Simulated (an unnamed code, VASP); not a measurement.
# Two plane-wave programs on Ge2H

```
Ge H
1.0
     4.02269    0.00000    0.00000
    -2.01134    3.48375    0.00000
     0.00000    0.00000   17.68426
Ge H
2 1
Direct
  0.33333 0.66667 0.26488
  0.66667 0.33333 0.22619
  0.55556 0.44444 0.44979
```

Alike in both runs: task single point; functional PBE; dispersion D3(BJ); k mesh 9 × 9 × 1; occupations gaussian, width 0.1 eV; collinear spin.

|  | VASP | unnamed code |
| --- | --- | --- |
| version | VASP 6.6.1 | unnamed code |
| potentials or method | VASP PAW PBE potentials, release 64 (Ge_d, H) | scalar-relativistic, plane waves, PAW |
| plane-wave cutoff (eV) | 520 | 420 |
| valence electrons in the cell | 29 | 29 |

```csv
,VASP,unnamed code,unnamed code less VASP
gap on the k mesh at the Fermi level (eV),0.01,0.01,0.000
least direct gap on the mesh (eV),0.01,0.01,0.000
rms of the force components (eV/Å),0.018,0.018,-0.0003
net moment per atom (μB),0.33,0.33,0.000
size of the moment on the site where the two differ most (μB),0.38,0.92,+0.547
```

Site moments also hang on the region over which each program counts them. Atom by atom the forces differ by 0.000 eV/Å (rms over components). The unnamed code's warnings: xc potential rough in thin density.

Cost of the runs:

- unnamed code: 46 s of wall time on 1 thread of an Arm Neoverse V2, started by `dft run input.yaml --threads 1 --pin off --max-ram 3072MiB --backend cpu --events-out ev --progress --plain --runs-dir out`.

Each run was timed once on a host shared with other jobs, which can slow it. A run may also have computed things that aren't shown. The unnamed code was a development build. These times show the scale of the cost.
